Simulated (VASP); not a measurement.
# BiB in VASP: a series of runs

Aim: see how the results for BiB move with the level of theory and the settings. Levels: PBE, r2SCAN. Tasks: single point.

Program: VASP 6.6.1. These are calculated values, not measurements. Logs are shortened: lines on timing, memory, paths and dates and some standing lists are left out, and cuts for length are marked.

## Step 1: The cell of the first run

It takes space group I-4m2 (No. 119, tetragonal). Conventional cell: a = 3.882 Å, b = 3.882 Å, c = 5.435 Å, α = 90.00°, β = 90.00°, γ = 90.00°. Within 3.1 Å of B (site symmetry -4m2) lie 4 Bi at 2.37 Å. Bi (site symmetry -4m2) has 4 B at 2.37 Å within 3.1 Å.

## Step 2: Single point, PBE (uniaxial z strain -1.0%)

INCAR

```
  PREC = Accurate
  ENCUT = 500
  EDIFF = 1E-6
  ISMEAR = -1
  SIGMA = 0.02
  LREAL = False
  LASPH = True
  NELM = 120
  ALGO = Normal
  ISIF = 2
  LWAVE = False
  LCHARG = False
  GGA = PE
  NBANDS = 16
  GGA_COMPAT = False
```

KPOINTS

```
Automatic mesh
0
Gamma
  8 8 8
```

POSCAR

```
BiB
1.0
    0.0000000000      2.7448744696      2.7174257249
    2.7448744696      0.0000000000      2.7174257249
    2.7448744696      2.7448744696      0.0000000000
B Bi
1 1
Direct
    0.0000000000      0.0000000000      0.0000000000
    0.2500000000      0.2500000000      0.2500000000
```

Potentials or basis: VASP PAW PBE potentials, release 64 (B, Bi_d).

The run is started by

```
cat potpaw_PBE.64/B/POTCAR potpaw_PBE.64/Bi_d/POTCAR > POTCAR
mpirun -np 1 vasp_std > vasp.out
```

OUTCAR:

```text
PREC = Accurate
   ENCUT = 500
   EDIFF = 1E-6
   ISMEAR = -1
   LREAL = False
   LASPH = True
   NELM = 120
   ISIF = 2
   GGA = PE

 ion  position               nearest neighbor table
   1  0.000  0.000  0.000-   2 2.37   2 2.37   2 2.37   2 2.37
   2  0.250  0.250  0.250-   1 2.37   1 2.37   1 2.37   1 2.37

  LATTYP: Found a body centered tetragonal cell.
 ALAT       =     3.8818387019
 C/A-ratio  =     1.4000714267

  Lattice vectors:

 A1 = (   0.0000000000,  -2.7448744696,  -2.7174257249)
 A2 = (   0.0000000000,   2.7448744696,  -2.7174257249)
 A3 = (   2.7448744696,   0.0000000000,   2.7174257249)

Analysis of symmetry for initial positions (statically):
=====================================================================
 Subroutine PRICEL returns:
 Original cell was already a primitive cell.

 Routine SETGRP: Setting up the symmetry group for a
 body centered tetragonal supercell.

 Subroutine GETGRP returns: Found  8 space group operations
 (whereof  8 operations were pure point group operations)
 out of a pool of 16 trial point group operations.

The static configuration has the point symmetry D_2d.

Analysis of symmetry for dynamics (positions and initial velocities):
=====================================================================
 Subroutine PRICEL returns:
 Original cell was already a primitive cell.

 Routine SETGRP: Setting up the symmetry group for a
 body centered tetragonal supercell.

 Subroutine GETGRP returns: Found  8 space group operations
 (whereof  8 operations were pure point group operations)
 out of a pool of 16 trial point group operations.

The dynamic configuration has the point symmetry D_2d.

 Subroutine INISYM returns: Found  8 space group operations
 (whereof  8 operations are pure point group operations),
 and found     1 'primitive' translations

----------------------------------------------------------------------------------------

                                     Primitive cell

  volume of cell :      40.9480

  direct lattice vectors                    reciprocal lattice vectors
     0.000000000  2.744874470  2.717425725    -0.182157693  0.182157693  0.183997669
     2.744874470  0.000000000  2.717425725     0.182157693 -0.182157693  0.183997669
     2.744874470  2.744874470  0.000000000     0.182157693  0.182157693 -0.183997669

  length of vectors
     3.862478275  3.862478275  3.881838702     0.316572254  0.316572254  0.316572254

  position of ions in fractional coordinates (direct lattice)
     0.000000000  0.000000000  0.000000000
     0.250000000  0.250000000  0.250000000

  ion indices of the primitive-cell ions
   primitive index   ion index
                 1           1
                 2           2

----------------------------------------------------------------------------------------

 KPOINTS: Automatic mesh

Automatic generation of k-mesh.
 Grid dimensions read from file:
 generate k-points for:    8    8    8

 Generating k-lattice:

  Cartesian coordinates                     Fractional coordinates (reciprocal lattice)
    -0.022769712  0.022769712  0.022999709     0.125000000  0.000000000  0.000000000
     0.022769712 -0.022769712  0.022999709     0.000000000  0.125000000  0.000000000
     0.022769712  0.022769712 -0.022999709     0.000000000  0.000000000  0.125000000

  Length of vectors
     0.039571532  0.039571532  0.039571532

  Shift w.r.t. Gamma in fractional coordinates (k-lattice)
     0.000000000  0.000000000  0.000000000

 Subroutine IBZKPT returns following result:
 ===========================================

 Found     59 irreducible k-points:

 Following reciprocal coordinates:
            Coordinates               Weight
  0.000000  0.000000  0.000000      1.000000
  0.125000  0.000000  0.000000      8.000000
  0.250000  0.000000  0.000000      8.000000
  0.375000 -0.000000  0.000000      8.000000
  0.500000  0.000000  0.000000      4.000000
  0.125000  0.125000  0.000000      2.000000
[... 16 lines left out ...]
  0.250000  0.000000  0.125000     16.000000
  0.375000 -0.000000  0.125000     16.000000
 [... further k-points ...]
   k-points           NKPTS =     59   k-points in BZ     NKDIM =     59   number of bands    NBANDS=     16
   number of dos      NEDOS =    301   number of ions     NIONS =      2
   total plane-waves  NPLWV =  21952
   dimension x,y,z NGX =    28 NGY =   28 NGZ =   28
   dimension x,y,z NGXF=    56 NGYF=   56 NGZF=   56
   ions per type =               1   1
   NGX,Y,Z   is equivalent  to a cutoff of  12.05, 12.05, 11.99 a.u.
   NGXF,Y,Z  is equivalent  to a cutoff of  24.10, 24.10, 23.98 a.u.
 SYSTEM =  unknown system
   PREC   = accura    normal or accurate (medium, high low for compatibility)
   ISTART =      0    job   : 0-new  1-cont  2-samecut
   ICHARG =      2    charge: 1-file 2-atom 10-const
   ISPIN  =      1    spin polarized calculation?
   LNONCOLLINEAR =      F non collinear calculations
   LSORBIT =      F    spin-orbit coupling
   LASPH  =      T    aspherical Exc in radial PAW
   ENCUT  =  500.0 eV  36.75 Ry    6.06 a.u.   7.04  7.04  7.08*2*pi/ulx,y,z
   NELM   =    120;   NELMIN=  2; NELMDL= -5     # of ELM steps
   EDIFF  = 0.1E-05   stopping-criterion for ELM
   LREAL  =      F    real-space projection
   EDIFFG = 0.1E-04   stopping-criterion for IOM
   NSW    =      0    number of steps for IOM
   IBRION =     -1    ionic relax: 0-MD 1-quasi-New 2-CG
   NFREE  =      0    steps in history (QN), initial steepest desc. (CG)
   ISIF   =      2    stress and relaxation
   ISYM   =      2    0-nonsym 1-usesym 2-fastsym
   POTIM  = 0.5000    time-step for ionic-motion
   TEBEG  =    0.0;   TEEND  =   0.0 temperature during run
   PSTRESS=    0.0 pullay stress
   NELECT =      18.0000    total number of electrons
   NUPDOWN=      -1.0000    fix difference up-down
   EMIN   =  10.00;   EMAX   =-10.00  energy-range for DOS
   EFERMI =   0.00;   METHOD = LEGACY
   ISMEAR =    -1;   SIGMA  =   0.02  broadening in eV -4-tet -1-fermi 0-gaus
   EFERMI_NEDOS =   21; number of points for ismear=-14 and -15
   IALGO  =     38    algorithm
   IMIX   =      4    mixing-type and parameters
     AMIX     =   0.40;   BMIX     =  1.00
     AMIX_MAG =   1.60;   BMIX_MAG =  1.00
  volume/ion in A,a.u.               =      20.47       138.17
  Fermi-wavevector in a.u.,A,eV,Ry     =   1.244767  2.352269 21.081482  1.549445
  Thomas-Fermi vector in A             =   2.379019
   LORBIT       =      0    0 simple, 1 ext, 2 COOP (PROOUT), +10 PAW based schemes
   GGA     = PE    functional components
   LHFCALC =     F    Hartree Fock is set to
   AEXX    =    0.0000 exact exchange contribution
   IVDW    =     0    specifies the selected vdW correction
   LEPSILON=     F    determine dielectric tensor
   LRPA    =     F    only Hartree local field effects (RPA)
 non-spin polarized calculation
  energy-cutoff  :      500.00
  volume of cell :       40.95
 maximum number of plane-waves:      1051
   NGX = 15   NGY = 15   NGZ = 15

 number of electron      18.0000009 magnetization

 Free energy of the ion-electron system (eV)
  ---------------------------------------------------
  ext. energy  EPLUGINS =         0.00000000
  ---------------------------------------------------
  free energy    TOTEN  =        -8.98427337 eV

  energy without entropy =       -8.98427260  energy(sigma->0) =       -8.98427299

 E-fermi :   7.4572     XC(G=0): -10.0722

 val. band max:        7.3068445198   @ k =   0.0000   0.0000   0.0000
 cond. band min:       7.6076411021   @ k =   0.0000   0.0000   0.0000
 fundamental gap:      0.3007965823
 Fermi energy:         7.4571729355

 k-point     1 :       0.0000    0.0000    0.0000
  band No.  band energies     occupation
      1     -15.8977      2.00000
      2     -15.8977      2.00000
      3     -15.8926      2.00000
      4     -15.8097      2.00000
      5     -15.8092      2.00000
      6      -6.9590      2.00000
[... 8 lines left out ...]
     15      17.7561      0.00000
     16      17.7561      0.00000

 k-point     2 :       0.1250    0.0000    0.0000
  band No.  band energies     occupation
      1     -15.8955      2.00000
      2     -15.8913      2.00000
      3     -15.8875      2.00000
      4     -15.8095      2.00000
      5     -15.8086      2.00000
      6      -6.7570      2.00000
[... 8 lines left out ...]
     15      16.8687      0.00000
     16      16.9781      0.00000

 k-point     3 :       0.2500    0.0000    0.0000
  band No.  band energies     occupation
      1     -15.8929      2.00000
      2     -15.8793      2.00000
      3     -15.8762      2.00000
      4     -15.8059      2.00000
      5     -15.8040      2.00000
      6      -6.1772      2.00000
[... 8 lines left out ...]
     15      16.6135      0.00000
     16      16.6727      0.00000

 k-point     4 :       0.3750   -0.0000    0.0000
  band No.  band energies     occupation
      1     -15.8911      2.00000
      2     -15.8730      2.00000
      3     -15.8703      2.00000
      4     -15.7964      2.00000
      5     -15.7935      2.00000
      6      -5.3611      2.00000
[... 8 lines left out ...]
     15      17.5207      0.00000
     16      17.5437      0.00000
[... 324 lines left out ...]
 k-point    22 :       0.1250    0.0000    0.1250
  band No.  band energies     occupation
      1     -15.9037      2.00000
      2     -15.8846      2.00000
      3     -15.8804      2.00000
      4     -15.8140      2.00000
      5     -15.8049      2.00000
      6      -6.6908      2.00000
[... 8 lines left out ...]
     15      15.3736      0.00000
     16      18.3746      0.00000

 k-point    23 :       0.2500    0.0000    0.1250
  band No.  band energies     occupation
      1     -15.9046      2.00000
      2     -15.8717      2.00000
      3     -15.8682      2.00000
      4     -15.8163      2.00000
      5     -15.7995      2.00000
      6      -6.2352      2.00000
[... 8 lines left out ...]
     15      16.4989      0.00000
     16      18.0019      0.00000

 k-point    24 :       0.3750   -0.0000    0.1250
  band No.  band energies     occupation
      1     -15.8985      2.00000
      2     -15.8657      2.00000
      3     -15.8608      2.00000
      4     -15.8096      2.00000
      5     -15.7917      2.00000
      6      -5.4781      2.00000
[... 8 lines left out ...]
     15      16.9519      0.00000
     16      18.3801      0.00000

 [... further k-points ...]
[... 5 lines left out ...]
  --------------------------------------------------------------------------------------
  -------------------------------------------------------------------------------------
  Total        0.4451390      0.4451390      0.6823247      0.0000000      0.0000000     -0.0000000
  in kB       17.4170088     17.4170088     26.6974048      0.0000000      0.0000000     -0.0000000
  external PRESSURE =      20.5104741 kB  Pullay stress =       0.0000000 kB

 VOLUME and BASIS-vectors are now :
 -----------------------------------------------------------------------------
  energy-cutoff  :      500.00
  volume of cell :       40.95
      direct lattice vectors                 reciprocal lattice vectors
     0.000000000  2.744874470  2.717425725    -0.182157693  0.182157693  0.183997669
     2.744874470  0.000000000  2.717425725     0.182157693 -0.182157693  0.183997669
     2.744874470  2.744874470  0.000000000     0.182157693  0.182157693 -0.183997669

 POSITION                                       TOTAL-FORCE (eV/Angst)
 -----------------------------------------------------------------------------------
      0.00000      0.00000      0.00000        -0.000000     -0.000000      0.000000
      1.37244      1.37244      1.35871         0.000000      0.000000      0.000000
 -----------------------------------------------------------------------------------
    total drift:                                0.000000      0.000000      0.000000

  FREE ENERGIE OF THE ION-ELECTRON SYSTEM (eV)
  ---------------------------------------------------
  free  energy   TOTEN  =        -8.9842733690 eV

  energy  without entropy=       -8.9842726030  energy(sigma->0) =       -8.98427299
```

Wall time 30 s (1 thread of Intel Xeon 8481C, shared host); peak memory 0.18 GiB.

What came out:

```yaml
Free_energy: -8.9843 eV
Pressure: 2.1 GPa
Band_gap_on_the_k_mesh: 0.30 eV
```

Stress tensor (GPa, compression positive):
```
1.74 0.00 0.00
0.00 1.74 0.00
0.00 0.00 2.67
```

Caveat: the cell differs from its parent crystal (uniaxial z strain -1.0%); the structure was generated, so it needn't be the stable form of BiB; spin-orbit coupling is left out, which moves the levels of the heavy elements.

## Step 3: Single point, r2SCAN

This run uses another cell than the first one, of 20.68 Å³/atom.

POSCAR

```
BiB
1.0
    0.0000000000      2.7448744696      2.7448744696
    2.7448744696      0.0000000000      2.7448744696
    2.7448744696      2.7448744696      0.0000000000
B Bi
1 1
Direct
    0.0000000000      0.0000000000      0.0000000000
    0.2500000000      0.2500000000      0.2500000000
```

INCAR.step1

```
SYSTEM = BiB
PREC = Accurate
ENCUT = 550
ISMEAR = 0
SIGMA = 0.01
LREAL = .False.
LASPH = .True.
NELM = 120
NBANDS = 16
GGA = PE
ALGO = Normal
EDIFF = 1E-5
LWAVE = .True.
LCHARG = .False.
GGA_COMPAT = .False.
```

INCAR.step2

```
SYSTEM = BiB
PREC = Accurate
ENCUT = 550
EDIFF = 1E-6
ISMEAR = 0
SIGMA = 0.01
LREAL = .False.
LASPH = .True.
NELM = 120
ALGO = Normal
ISIF = 2
LWAVE = .False.
LCHARG = .True.
METAGGA = R2SCAN
LMIXTAU = .True.
LELF = .True.
LVHAR = .True.
NBANDS = 16
ISTART = 1
GGA_COMPAT = .False.
```

KPOINTS

```
regular mesh
0
Gamma
  8 8 8
  0 0 0
```

Potentials or basis: VASP PAW PBE potentials, release 64 (B, Bi_d).

The run is started by

```
cat potpaw_PBE.64/B/POTCAR potpaw_PBE.64/Bi_d/POTCAR > POTCAR
cp INCAR.step1 INCAR
mpirun -np 1 vasp_std > vasp.out
cp INCAR.step2 INCAR
mpirun -np 1 vasp_std > vasp.out
```

OUTCAR:

```text
SYSTEM = BiB
   PREC = Accurate
   ENCUT = 550
   EDIFF = 1E-6
   ISMEAR = 0
   LREAL = .False.
   LASPH = .True.
   NELM = 120
   ISIF = 2
   METAGGA = R2SCAN
   ISTART = 1

 ion  position               nearest neighbor table
   1  0.000  0.000  0.000-   2 2.38   2 2.38   2 2.38   2 2.38
   2  0.250  0.250  0.250-   1 2.38   1 2.38   1 2.38   1 2.38

  LATTYP: Found a face centered cubic cell.
 ALAT       =     5.4897489392

  Lattice vectors:

 A1 = (   0.0000000000,   2.7448744696,   2.7448744696)
 A2 = (   2.7448744696,   0.0000000000,   2.7448744696)
 A3 = (   2.7448744696,   2.7448744696,   0.0000000000)

Analysis of symmetry for initial positions (statically):
=====================================================================
 Subroutine PRICEL returns:
 Original cell was already a primitive cell.

 Routine SETGRP: Setting up the symmetry group for a
 face centered cubic supercell.

 Subroutine GETGRP returns: Found 24 space group operations
 (whereof 24 operations were pure point group operations)
 out of a pool of 48 trial point group operations.

The static configuration has the point symmetry T_d .

Analysis of symmetry for dynamics (positions and initial velocities):
[... 156 lines left out ...]
  free energy    TOTEN  =       -64.30868115 eV

  energy without entropy =      -64.30868115  energy(sigma->0) =      -64.30868115

 E-fermi :   7.1800     XC(G=0): -10.7530

 val. band max:        7.0913783006   @ k =   0.0000   0.0000   0.0000
 cond. band min:       7.4846785609   @ k =   0.0000   0.0000   0.0000
 fundamental gap:      0.3933002603
 Fermi energy:         7.1800059009

 k-point     1 :       0.0000    0.0000    0.0000
  band No.  band energies     occupation
      1     -16.7797      2.00000
      2     -16.7797      2.00000
      3     -16.7797      2.00000
      4     -16.6778      2.00000
      5     -16.6778      2.00000
      6      -7.7377      2.00000
[... 433 lines left out ...]
      3     -16.7188      2.00000
      4     -16.6759      2.00000
      5     -16.6606      2.00000
      6      -5.0921      2.00000
[... 8 lines left out ...]
     15      18.4695      0.00000
     16      19.2253      0.00000

 [... further k-points ...]
[... 5 lines left out ...]
  --------------------------------------------------------------------------------------
  -------------------------------------------------------------------------------------
  Total       -0.0157511     -0.0157511     -0.0157511      0.0000000      0.0000000      0.0000000
  in kB       -0.6101323     -0.6101323     -0.6101323      0.0000000      0.0000000      0.0000000
  external PRESSURE =      -0.6101323 kB  Pullay stress =       0.0000000 kB

 VOLUME and BASIS-vectors are now :
 -----------------------------------------------------------------------------
  energy-cutoff  :      550.00
  volume of cell :       41.36
      direct lattice vectors                 reciprocal lattice vectors
     0.000000000  2.744874470  2.744874470    -0.182157693  0.182157693  0.182157693
     2.744874470  0.000000000  2.744874470     0.182157693 -0.182157693  0.182157693
     2.744874470  2.744874470  0.000000000     0.182157693  0.182157693 -0.182157693

 POSITION                                       TOTAL-FORCE (eV/Angst)
 -----------------------------------------------------------------------------------
      0.00000      0.00000      0.00000        -0.000000      0.000000      0.000000
      1.37244      1.37244      1.37244         0.000000     -0.000000     -0.000000
 -----------------------------------------------------------------------------------
    total drift:                                0.000000      0.000000      0.000000

  FREE ENERGIE OF THE ION-ELECTRON SYSTEM (eV)
  ---------------------------------------------------
  free  energy   TOTEN  =       -64.3086811503 eV

  energy  without entropy=      -64.3086811503  energy(sigma->0) =      -64.30868115
```

OUTCAR.step1:

```text
SYSTEM = BiB
   PREC = Accurate
   ENCUT = 550
   ISMEAR = 0
   LREAL = .False.
   LASPH = .True.
[... 678 lines left out ...]
      0.00000      0.00000      0.00000         0.000000      0.000000      0.000000
      1.37244      1.37244      1.37244        -0.000000     -0.000000     -0.000000
 -----------------------------------------------------------------------------------
    total drift:                                0.000000      0.000000      0.000000

  FREE ENERGIE OF THE ION-ELECTRON SYSTEM (eV)
  ---------------------------------------------------
  free  energy   TOTEN  =        -8.9897293647 eV

  energy  without entropy=       -8.9897293647  energy(sigma->0) =       -8.98972936
```

Wall time 1.8 min (1 thread of Intel Xeon (Emerald Rapids), shared host); peak memory 0.18 GiB.

Results:

| Property | Result |
| --- | --- |
| Free energy | -64.3087 eV |
| Pressure | -0.1 GPa |
| Band gap on the k mesh | 0.39 eV |

Levels at points of the mesh, in eV from the valence-band top:
| k point | band 5 | band 6 | band 7 | band 8 | band 9 | band 10 | band 11 | band 12 | band 13 | band 14 |
| --- | --- | --- | --- | --- | --- | --- | --- | --- | --- | --- |
| (0.00, 0.00, 0.00) | -23.77 | -14.83 | 0.00 | 0.00 | 0.00 | 0.39 | 2.93 | 2.93 | 2.93 | 6.76 |
| (0.50, 0.00, 0.00) | -23.75 | -12.62 | -8.14 | -1.72 | -1.72 | 0.53 | 4.40 | 4.40 | 6.51 | 9.03 |
| (0.50, 0.50, 0.00) | -23.73 | -11.59 | -8.36 | -3.68 | -3.68 | 1.01 | 1.14 | 9.02 | 9.27 | 9.27 |

Caveat: the structure was generated, so it needn't be the stable form of BiB; the PAW data sets were made with another functional, which shifts forces and pressure a little; spin-orbit coupling is left out, which moves the levels of the heavy elements.

[end of part 1 of 2]
